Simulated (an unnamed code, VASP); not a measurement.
**SiO2: VASP beside the unnamed code**

The input INCAR:

```
  PREC = Accurate
  ENCUT = 520
  EDIFF = 1E-6
  ISMEAR = 0
  SIGMA = 0.05
  LREAL = F
  LASPH = T
  NELM = 100
  ALGO = Normal
  ISIF = 2
  LWAVE = F
  LCHARG = F
  GGA = CA
  NBANDS = 25
```

Contents of KPOINTS:

```
Automatic mesh
0
Gamma
  6 6 8
```

POSCAR

```
SiO2
1.0
    4.1551517022      0.0000000000      0.0000000000
    0.0000000000      4.1551517022      0.0000000000
    0.0000000000      0.0000000000      2.9807000000
Si O
2 4
Direct
    0.5000000000      0.5000000000      0.5000000000
    0.0000000000      0.0000000000      0.0000000000
    0.6944252994      0.6944252994      0.0000000000
    0.1944252994      0.8055747006      0.5000000000
    0.3055747006      0.3055747006      0.0000000000
    0.8055747006      0.1944252994      0.5000000000
```

Input for the unnamed code:

```yaml
crystal:
  lattice:
    - [4.1551517022, 0.0, 0.0]
    - [0.0, 4.1551517022, 0.0]
    - [0.0, 0.0, 2.9807]
  atoms:
    - { symbol: Si, position: [0.5, 0.5, 0.5] }
    - { symbol: Si, position: [0.0, 0.0, 0.0] }
    - { symbol: O, position: [0.6944252994, 0.6944252994, 0.0] }
    - { symbol: O, position: [0.1944252994, 0.8055747006, 0.5] }
    - { symbol: O, position: [0.3055747006, 0.3055747006, 0.0] }
    - { symbol: O, position: [0.8055747006, 0.1944252994, 0.5] }
basis:
  ecutwfc: 520.0
kpoints:
  mp_grid: { grid: [6, 6, 8] }
hamiltonian:
  xc: lda
  pseudopotentials: { kind: paw, paw: { folder: soft_1 } }
scf:
  occupations: { method: gaussian, width: 0.05 }
output:
  forces: true
  stress: true
  eigenvalues: true
```

Alike in both runs: task single point; functional LDA; k mesh 6 × 6 × 8; occupations gaussian, width 0.05 eV; no spin polarisation.

|  | VASP | unnamed code |
| --- | --- | --- |
| version | VASP 6.6.1 | unnamed code |
| potentials or method | VASP PAW LDA potentials, release 64 (Si, O), cutoff 520 eV | scalar-relativistic, plane waves, PAW |
| valence electrons in the cell | 32 | 32 |

|  | VASP | unnamed code | unnamed code less VASP |
| --- | --- | --- | --- |
| gap on the k mesh at the Fermi level (eV) | 3.48 | 3.48 | +0.001 |
| least direct gap on the mesh (eV) | 3.48 | 3.48 | +0.001 |
| rms of the force components (eV/Å) | 0.166 | 0.171 | +0.0049 |

LDA's correlation is that of Perdew and Zunger in VASP and of Perdew and Wang (1992) in the unnamed code. Atom by atom the forces differ by 0.005 eV/Å (rms over components).

Cost of the runs:

|  | VASP | unnamed code |
| --- | --- | --- |
| wall time | not given | 5 s |
| run on | 1 core | 2 threads |
| processor | AMD EPYC 7R13 | Arm Neoverse N1 |
| launch command | `mpirun -np 1 vasp_std > vasp.out` | `dft run input.yaml --threads 2 --pin off --max-ram 4096MiB --backend cpu --events-out ev --progress --plain --runs-dir out` |

Each run was timed once on a shared host, so it is rough. A time includes anything else that the run computed. The unnamed code was a development build.
